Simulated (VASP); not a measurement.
# Ni (Im-3m) in VASP: notebook

Aim: see how the results for Ni move with the level of theory and the settings. Levels: HSE06, PBE0. Tasks: single point.

Program: VASP 6.6.1. These are calculated values, not measurements. Logs are shortened: lines on timing, memory, paths and dates and some standing lists are left out, and cuts for length are marked.

## Step 1: The cell of the first run

The structure is cubic, space group Im-3m (No. 229). Conventional cell: a = 2.822 Å, b = 2.822 Å, c = 2.822 Å, α = 90.00°, β = 90.00°, γ = 90.00°. Ni (site symmetry m-3m) has 14 Ni at 2.44 to 2.82 Å within 3.2 Å.

This isn't the form of Ni at room conditions, which is fcc.

## Step 2: Single point, HSE06, collinear spin, ferromagnetic start

POSCAR

```
Ni
1.0
   -1.4108540358      1.4108540358      1.4108540358
    1.4108540358     -1.4108540358      1.4108540358
    1.4108540358      1.4108540358     -1.4108540358
Ni
1
Direct
    0.0000000000      0.0000000000      0.0000000000
```

INCAR.step1

```
ALGO = Normal
EDIFF = 1E-5
ENCUT = 520
GGA = PE
ISIF = 2
ISMEAR = -1
ISPIN = 2
KPAR = 2
LASPH = True
LCHARG = False
LMAXMIX = 4
LORBIT = 11
LREAL = False
LWAVE = True
MAGMOM = 1
NBANDS = 15
NELM = 150
PREC = Accurate
SIGMA = 0.05
```

INCAR.step2

```
ALGO = Normal
EDIFF = 1E-6
ENCUT = 520
GGA = PE
HFSCREEN = 0.2079
ISIF = 2
ISMEAR = -1
ISPIN = 2
ISTART = 1
KPAR = 2
LASPH = True
LCHARG = False
LHFCALC = True
LMAXMIX = 4
LORBIT = 11
LREAL = False
LWAVE = False
MAGMOM = 1
NBANDS = 15
NELM = 150
PREC = Accurate
PRECFOCK = Normal
SIGMA = 0.05
```

KPOINTS

```
k-points
0
Gamma
  8 8 8
```

Potentials or basis: VASP PAW PBE potentials, release 64 (Ni).

Command:

```
$ cat potpaw_PBE.64/Ni/POTCAR > POTCAR
$ cp INCAR.step1 INCAR
$ mpirun -np 2 vasp_std > vasp.out
$ cp INCAR.step2 INCAR
$ mpirun -np 2 vasp_std > vasp.out
```

OUTCAR:

```text
EDIFF = 1E-6
   ENCUT = 520
   GGA = PE
   HFSCREEN = 0.2079
   ISIF = 2
   ISMEAR = -1
   ISPIN = 2
   ISTART = 1
   LASPH = True
   LHFCALC = True
   LORBIT = 11
   LREAL = False
   NELM = 150
   PREC = Accurate
   PRECFOCK = Normal

 ion  position               nearest neighbor table
   1  0.000  0.000  0.000-

  LATTYP: Found a body centered cubic cell.
 ALAT       =     2.8217080716

  Lattice vectors:

 A1 = (  -1.4108540358,   1.4108540358,   1.4108540358)
 A2 = (   1.4108540358,  -1.4108540358,   1.4108540358)
 A3 = (   1.4108540358,   1.4108540358,  -1.4108540358)

Analysis of symmetry for initial positions (statically):
=====================================================================
 Subroutine PRICEL returns:
 Original cell was already a primitive cell.

 Routine SETGRP: Setting up the symmetry group for a
 body centered cubic supercell.

 Subroutine GETGRP returns: Found 48 space group operations
 (whereof 48 operations were pure point group operations)
 out of a pool of 48 trial point group operations.

The static configuration has the point symmetry O_h .

Analysis of symmetry for dynamics (positions and initial velocities):
=====================================================================
 Subroutine PRICEL returns:
 Original cell was already a primitive cell.

 Routine SETGRP: Setting up the symmetry group for a
 body centered cubic supercell.

 Subroutine GETGRP returns: Found 48 space group operations
 (whereof 48 operations were pure point group operations)
 out of a pool of 48 trial point group operations.

The dynamic configuration has the point symmetry O_h .

Analysis of structural, dynamic, and magnetic symmetry:
=====================================================================
 Subroutine PRICEL returns:
 Original cell was already a primitive cell.

 Routine SETGRP: Setting up the symmetry group for a
 body centered cubic supercell.

 Subroutine GETGRP returns: Found 48 space group operations
 (whereof 48 operations were pure point group operations)
 out of a pool of 48 trial point group operations.

The overall configuration has the point symmetry O_h .

 Subroutine INISYM returns: Found 48 space group operations
 (whereof 48 operations are pure point group operations),
 and found     1 'primitive' translations

----------------------------------------------------------------------------------------

                                     Primitive cell

  volume of cell :      11.2333

  direct lattice vectors                    reciprocal lattice vectors
[... 124 lines left out ...]
 spin polarized calculation
  energy-cutoff  :      520.00
  volume of cell :       11.23
 maximum number of plane-waves:       321
  NGX = 14; NGY = 14; NGZ = 14

 number of electron       9.9999985 magnetization       0.7833512

 Free energy of the ion-electron system (eV)
  ---------------------------------------------------
  ext. energy  EPLUGINS =         0.00000000
  ---------------------------------------------------
  free energy    TOTEN  =        -6.23551357 eV

  energy without entropy =       -6.23284268  energy(sigma->0) =       -6.23417813

 E-fermi :   8.4525     XC(G=0): -10.5902

 val. band max:        8.3242946600   @ k =   0.1250   0.1250   0.0000
 cond. band min:       8.5219183437   @ k =  -0.2500   0.2500   0.1250
 fundamental gap:      0.1976236837
 Fermi energy:         8.4525170688

 spin component 1

 k-point     1 :       0.0000    0.0000    0.0000
  band No.  band energies     occupation
      1      -0.9414      1.00000
      2       4.3686      1.00000
      3       4.3686      1.00000
      4       4.3686      1.00000
      5       5.9567      1.00000
      6       5.9567      1.00000
      7      36.1184      0.00000
      8      36.1184      0.00000
      9      36.1184      0.00000
     10      40.9442      0.00000
     11      40.9442      0.00000
     12      42.0736      0.00000
     13      42.0736      0.00000
     14      42.0737      0.00000
[... 403 lines left out ...]
      4       5.2790      1.00000
      5       6.1372      1.00000
      6      10.4577      0.00000
      7      20.8162      0.00000
      8      24.0076      0.00000
      9      27.2021      0.00000
     10      30.7689      0.00000
     11      40.4837      0.00000
     12      43.1279      0.00000
     13      45.7788      0.00000
     14      51.2992      0.00000
     15      55.5463      0.00000

 [... further k-points ...]

 spin component 2

 k-point     1 :       0.0000    0.0000    0.0000
  band No.  band energies     occupation
      1      -1.2981      1.00000
      2       6.7502      1.00000
      3       6.7503      1.00000
      4       7.0130      1.00000
      5       7.0130      1.00000
      6       7.0130      1.00000
      7      35.7298      0.00000
      8      35.7299      0.00000
      9      35.7299      0.00000
     10      40.6936      0.00000
     11      40.6936      0.00000
     12      42.2058      0.00000
     13      42.2058      0.00000
     14      42.2058      0.00000
[... 403 lines left out ...]
      4       7.8623      0.99999
      5       9.6363      0.00000
      6      10.7346      0.00000
      7      21.0703      0.00000
      8      24.2110      0.00000
      9      27.0880      0.00000
     10      30.6840      0.00000
     11      40.4831      0.00000
     12      43.2088      0.00000
     13      45.7382      0.00000
     14      51.2456      0.00000
     15      55.5337      0.00000

 [... further k-points ...]
[... 5 lines left out ...]
  --------------------------------------------------------------------------------------
  -------------------------------------------------------------------------------------
  Total       -0.2924954     -0.2924954     -0.2924954      0.0000000     -0.0000000      0.0000000
  in kB      -41.7179903    -41.7179903    -41.7179903      0.0000000     -0.0000000      0.0000000
  external PRESSURE =     -41.7179903 kB  Pullay stress =       0.0000000 kB

 VOLUME and BASIS-vectors are now :
 -----------------------------------------------------------------------------
  energy-cutoff  :      520.00
  volume of cell :       11.23
      direct lattice vectors                 reciprocal lattice vectors
    -1.410854036  1.410854036  1.410854036     0.000000000  0.354395272  0.354395272
     1.410854036 -1.410854036  1.410854036     0.354395272  0.000000000  0.354395272
     1.410854036  1.410854036 -1.410854036     0.354395272  0.354395272  0.000000000

 POSITION                                       TOTAL-FORCE (eV/Angst)
 -----------------------------------------------------------------------------------
      0.00000      0.00000      0.00000        -0.000000      0.000000      0.000000
 -----------------------------------------------------------------------------------
    total drift:                                0.000014      0.000004      0.000016

  FREE ENERGIE OF THE ION-ELECTRON SYSTEM (eV)
  ---------------------------------------------------
  free  energy   TOTEN  =        -6.2355135730 eV

  energy  without entropy=       -6.2328426827  energy(sigma->0) =       -6.23417813

 total charge

# of ion       s       p       d       tot
------------------------------------------
    1        0.485   0.439   8.386   9.311

 magnetization (x)

# of ion       s       p       d       tot
------------------------------------------
    1       -0.022  -0.057   0.897   0.817
```

OUTCAR.step1:

```text
EDIFF = 1E-5
   ENCUT = 520
   GGA = PE
   ISIF = 2
   ISMEAR = -1
   ISPIN = 2
   LASPH = True
   LORBIT = 11
   LREAL = False
   NELM = 150
[... 1103 lines left out ...]
    total drift:                                0.000000     -0.000000     -0.000000

  FREE ENERGIE OF THE ION-ELECTRON SYSTEM (eV)
  ---------------------------------------------------
  free  energy   TOTEN  =        -5.3791103121 eV

  energy  without entropy=       -5.3665523983  energy(sigma->0) =       -5.37283136

 total charge

# of ion       s       p       d       tot
------------------------------------------
    1        0.478   0.458   8.326   9.262

 magnetization (x)

# of ion       s       p       d       tot
------------------------------------------
    1       -0.006  -0.017   0.606   0.583
```

OSZICAR.step1:

```text
N       E                     dE             d eps       ncg     rms          rms(c)
DAV:   1     0.331578694178E+02    0.33158E+02   -0.41744E+03  1836   0.834E+02
DAV:   2    -0.482247495988E+01   -0.37980E+02   -0.35564E+02  1964   0.161E+02
DAV:   3    -0.633237651114E+01   -0.15099E+01   -0.14962E+01  2175   0.312E+01
DAV:   4    -0.634168129018E+01   -0.93048E-02   -0.93020E-02  2125   0.234E+00
DAV:   5    -0.634180370594E+01   -0.12242E-03   -0.12241E-03  2155   0.239E-01    0.942E+00
DAV:   6    -0.571665289170E+01    0.62515E+00   -0.12618E+01  2496   0.387E+01    0.592E+00
DAV:   7    -0.539280194991E+01    0.32385E+00   -0.22241E+00  2307   0.150E+01    0.183E+00
DAV:   8    -0.538162467168E+01    0.11177E-01   -0.16000E-02  2155   0.862E-01    0.957E-01
DAV:   9    -0.537956049778E+01    0.20642E-02   -0.14806E-03  2705   0.253E-01    0.256E-01
DAV:  10    -0.537909754699E+01    0.46295E-03   -0.13687E-03  2617   0.271E-01    0.577E-02
DAV:  11    -0.537910881437E+01   -0.11267E-04   -0.23258E-05  1823   0.499E-02    0.245E-02
DAV:  12    -0.537911031215E+01   -0.14978E-05   -0.22986E-06  1332   0.123E-02
   1 F= -.53791103E+01 E0= -.53728314E+01  d E =-.125579E-01  mag=     0.5730
```

Run time: 23 min. Hardware: 2 MPI ranks of Intel Xeon Platinum 8488C (Sapphire Rapids), shared host; peak memory 0.22 GiB.

Results:

* Free energy: -6.2355 eV
* Pressure: -4.2 GPa
* Net moment: 0.78 μB per cell
* Site moments: Ni +0.82 μB
* Valence electrons inside the program's atomic spheres: Ni 9.31

Levels at points of the mesh, in eV from the Fermi level:
Spin up:
| k point | band 1 | band 2 | band 3 | band 4 | band 5 | band 6 | band 7 | band 8 | band 9 | band 10 |
| --- | --- | --- | --- | --- | --- | --- | --- | --- | --- | --- |
| (0.00, 0.00, 0.00) | -9.39 | -4.08 | -4.08 | -4.08 | -2.50 | -2.50 | 27.67 | 27.67 | 27.67 | 32.49 |
| (0.50, 0.00, 0.00) | -6.00 | -4.96 | -2.61 | -2.27 | -1.74 | 0.78 | 7.02 | 20.30 | 21.27 | 24.92 |
| (0.50, 0.50, 0.50) | -5.65 | -5.65 | -2.03 | -2.03 | -2.03 | 10.85 | 10.85 | 10.85 | 16.65 | 16.65 |
Spin down:
```
           k point  band 3  band 4  band 5  band 6  band 7  band 8
(0.00, 0.00, 0.00)   -1.70   -1.44   -1.44   -1.44   27.28   27.28
(0.50, 0.00, 0.00)   -1.42   -1.13    0.30    1.90    8.01   19.98
(0.50, 0.50, 0.50)    1.66    1.66    1.66   10.64   10.64   10.64
```

Caveat: the k points lie up to 0.39 Å⁻¹ apart; the PAW data sets were made with another functional, which shifts forces and pressure a little.

(Continued in part 2 of 2.)
